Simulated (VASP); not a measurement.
A run of VASP 6.6.1 is set up as follows.

The input INCAR:

```
PREC     = Accurate       # precision mode
ENCUT    = 600            # plane-wave cutoff, eV
EDIFF    = 1E-7           # SCF threshold, eV
ISMEAR   = 0              # smearing method
SIGMA    = 0.1            # smearing width, eV
LREAL    = False          # projectors in reciprocal space
LASPH    = True           # aspherical terms in the spheres
NELM     = 120            # most SCF steps
ALGO     = Normal         # electronic algorithm
ISIF     = 3              # what is computed and relaxed
LWAVE    = False          # write WAVECAR
LCHARG   = False          # write CHGCAR
GGA      = PE             # functional
IBRION   = 2              # ionic algorithm
NSW      = 100            # ionic steps
EDIFFG   = -0.05          # ionic threshold
GGA_COMPAT= False        
NELMIN   = 4
```

Contents of KPOINTS:

```
Automatic mesh
0
Gamma
  10 10 10
```

POSCAR

```
Cu
1.0
    0.0000000000      1.7850000000      1.7850000000
    1.7850000000      0.0000000000      1.7850000000
    1.7850000000      1.7850000000      0.0000000000
Cu
1
Direct
    0.0000000000      0.0000000000      0.0000000000
```

Potentials or basis: VASP PAW PBE potentials, release 64 (Cu).

Launch:

```sh
$ cat potpaw_PBE.64/Cu/POTCAR > POTCAR
$ mpirun -np 1 vasp_std > vasp.out
```

**Question.** Estimate the band gap on the k mesh.

**Answer.** Zero (an odd number of electrons rules out a gap without spin polarisation).

**Question.** Estimate the relaxed cell.

**Answer.** a = 2.571 Å, b = 2.571 Å, c = 2.571 Å, α = 60.00°, β = 60.00°, γ = 60.00°.

**Question.** Predict the relaxed volume.

**Answer.** 12.02 Å³/atom.

Step by step:
| step | energy change (eV) | largest force (eV/Å) | pressure (GPa) | volume (Å³) |
| --- | --- | --- | --- | --- |
| 1 | 0.0000 | 0.0000 | 8.62 | 11.37 |
| 2 | -0.0113 | 0.0000 | -4.00 | 12.41 |
| 3 | -0.0164 | 0.0000 | 0.04 | 12.02 |

Run time: the PBE cell relaxation behind this needed 25 s (wall time) on one MPI rank of Intel Xeon 8259CL. The host was shared, so the time is rough.
